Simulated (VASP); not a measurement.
A run of VASP 6.6.1 is set up as follows.

The input INCAR:

```
PREC = Accurate
ENCUT = 520
EDIFF = 1E-6
ISMEAR = -1
SIGMA = 0.02
LREAL = F
LASPH = T
NELM = 100
ALGO = Normal
ISIF = 2
LWAVE = F
LCHARG = F
GGA = PE
NBANDS = 26
```

KPOINTS

```
regular mesh
0
Gamma
  6 6 4
```

POSCAR

```
TlAgS2
1.0
    4.2854620152      0.0000000000      0.0000000000
    0.0000000000      4.2854620152      0.0000000000
    0.0000000000      0.0000000000      6.1102248034
Ag S Tl
1 2 1
Direct
    0.0000000000      0.0000000000      0.0000000000
    0.0000000000      0.5000000000      0.2408631356
    0.5000000000      0.0000000000      0.7591368644
    0.5000000000      0.5000000000      0.5000000000
```

Potentials or basis: VASP PAW PBE potentials, release 64 (Ag, S, Tl_d).

Run with:

```bash
$ cat potpaw_PBE.64/Ag/POTCAR potpaw_PBE.64/S/POTCAR potpaw_PBE.64/Tl_d/POTCAR > POTCAR
$ mpirun -np 1 vasp_std > vasp.out
```

Task: Estimate the pressure.

Result: -2.5 GPa.

Task: Estimate the largest force.

Result: 0.065 eV/Å.

Task: Estimate the band gap on the k mesh.

Result: Zero (filled and empty bands touch).

Forces on the atoms (eV/Å):
```
Ag   0.000  0.000  0.000
S    0.000  0.000  0.065
S    0.000  0.000 -0.065
Tl   0.000  0.000  0.000
```

Caveat: spin-orbit coupling is left out, which moves the levels of the heavy elements.

Cost: the PBE single point behind this (4 atoms in its input) took 99 s on one MPI rank of Intel Xeon 8259CL. The host was shared, so the time is rough.
